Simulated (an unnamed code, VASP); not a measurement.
Ga2Sb2CO in VASP and in the unnamed code

```
CELL_PARAMETERS angstrom
4.33438 0.00000 0.00000
-2.16719 3.75368 0.00000
0.00000 0.00000 23.61974
ATOMIC_POSITIONS crystal
Sb 0.00000 0.00000 0.16935
Sb 0.33333 0.66667 0.32597
Ga 0.33333 0.66667 0.20681
Ga 0.66667 0.33333 0.35859
O 0.77778 0.77778 0.48983
C 0.77778 0.77778 0.53852
```

Alike in both runs: task single point; functional PBE; dispersion D3(BJ); k mesh 6 × 6 × 1; occupations gaussian, width 0.1 eV; no spin polarisation.

```csv
,VASP,unnamed code
version,VASP 6.6.1,unnamed code
potentials or method,"VASP PAW PBE potentials, release 64 (Sb, Ga_d, O, C)","scalar-relativistic, plane waves, PAW"
plane-wave cutoff (eV),520,420
valence electrons in the cell,46,66
```

The unnamed code gave:

- gap on the k mesh at the Fermi level (eV): 0.03
- least direct gap on the mesh (eV): 0.15
- rms of the force components (eV/Å): 0.494

Estimate VASP's values.

gap on the k mesh at the Fermi level (eV): 0.03; least direct gap on the mesh (eV): 0.15; rms of the force components (eV/Å): 0.225.

One of these differences is far larger than is usual between the two programs; its cause wasn't traced. VASP's potentials hold 46 valence electrons a cell and the unnamed code's 66, so a difference there can come from the potentials and not from the codes.

Neither program's run includes spin-orbit coupling. Noted on VASP's run: the standard files for N, O and F lose accuracy on very short bonds.

Cost of the runs:

- unnamed code: 36 s of wall time on 1 thread of an Arm Neoverse V1, started by `dft run input.yaml --threads 1 --pin off --max-ram 3072MiB --backend cpu --events-out ev --progress --plain --runs-dir out`.

Each run was timed once on a host shared with other jobs, which can slow it. A time includes anything else that the run computed. The unnamed code was a development build. These times show the scale of the cost.
